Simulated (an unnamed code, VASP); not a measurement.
**GaBSb2: VASP beside the unnamed code**

File INCAR:

```
ALGO = Normal ; EDIFF = 1E-6
ENCUT = 500 ; GGA = PE
GGA_COMPAT = False ; ISIF = 2
ISMEAR = -1 ; LASPH = True
LCHARG = False ; LREAL = False
LWAVE = False ; NBANDS = 21
NELM = 120 ; PREC = Accurate
SIGMA = 0.02
```

KPOINTS

```
k-points
0
Gamma
  3 3 3
```

POSCAR

```
GaBSb2
1.0
    2.0105223719      1.1607756326      6.6608454664
   -2.0105223719      1.1607756326      6.6608454664
    0.0000000000     -2.3215512653      6.6608454664
B Ga Sb
1 1 2
Direct
    0.9990298534     -0.0009701466     -0.0009701466
    0.4989202954      0.4989202954      0.4989202954
    0.3673575981      0.3673575981      0.3673575981
    0.8846922531      0.8846922531      0.8846922531
```

Input for the unnamed code:

```yaml
crystal:
  lattice:
    - [2.0105223719, 1.1607756326, 6.6608454664]
    - [-2.0105223719, 1.1607756326, 6.6608454664]
    - [0.0, -2.3215512653, 6.6608454664]
  atoms:
    - { symbol: B, position: [0.9990298534, -0.0009701466, -0.0009701466] }
    - { symbol: Ga, position: [0.4989202954, 0.4989202954, 0.4989202954] }
    - { symbol: Sb, position: [0.3673575981, 0.3673575981, 0.3673575981] }
    - { symbol: Sb, position: [0.8846922531, 0.8846922531, 0.8846922531] }
kpoints:
  mp_grid: { grid: [3, 3, 3] }
hamiltonian:
  xc: pbe
scf:
  occupations: { method: fermi_dirac, width: 0.02 }
  n_extra_bands: 5
output:
  forces: true
  stress: true
  eigenvalues: true
```

Alike in both runs: task single point; functional PBE; k mesh 3 × 3 × 3; occupations fermi-dirac, width 0.02 eV; no spin polarisation.

```csv
,VASP,unnamed code
version,VASP 6.6.1,unnamed code
potentials or method,"VASP PAW PBE potentials, release 64 (B, Ga_d, Sb)",plane waves
plane-wave cutoff (eV),500,420
valence electrons in the cell,26,46
```

VASP gave:

| Property | Result |
| --- | --- |
| pressure (GPa) | 2.9 |
| traceless stress, the component that is largest in VASP (GPa) | -2.54 |
| rms of the force components (eV/Å) | 0.176 |

Q: Estimate the unnamed code's values.

A: Pressure (GPa): 2.7; traceless stress, the component that is largest in VASP (GPa): -2.59; rms of the force components (eV/Å): 0.178.

Atom by atom the forces differ by 0.011 eV/Å (rms over components). The functional is the same, so the differences come from potentials, cutoffs and numerics. VASP's potentials hold 26 valence electrons a cell and the unnamed code's 46, so a difference there can come from the potentials and not from the codes.

The k mesh is coarse, so the values compare programs but aren't converged. Spin-orbit coupling is off throughout.

Run times:

- unnamed code: 1.3 s of wall time on 4 threads of an Arm Neoverse N1, started by `dft run input.yaml --threads 4 --pin off --max-ram 3686MiB --backend cpu --events-out ev --progress --plain --runs-dir out`.

Each run was timed once on a shared host, so it is rough. A time includes anything else that the run computed. The unnamed code was a development build.
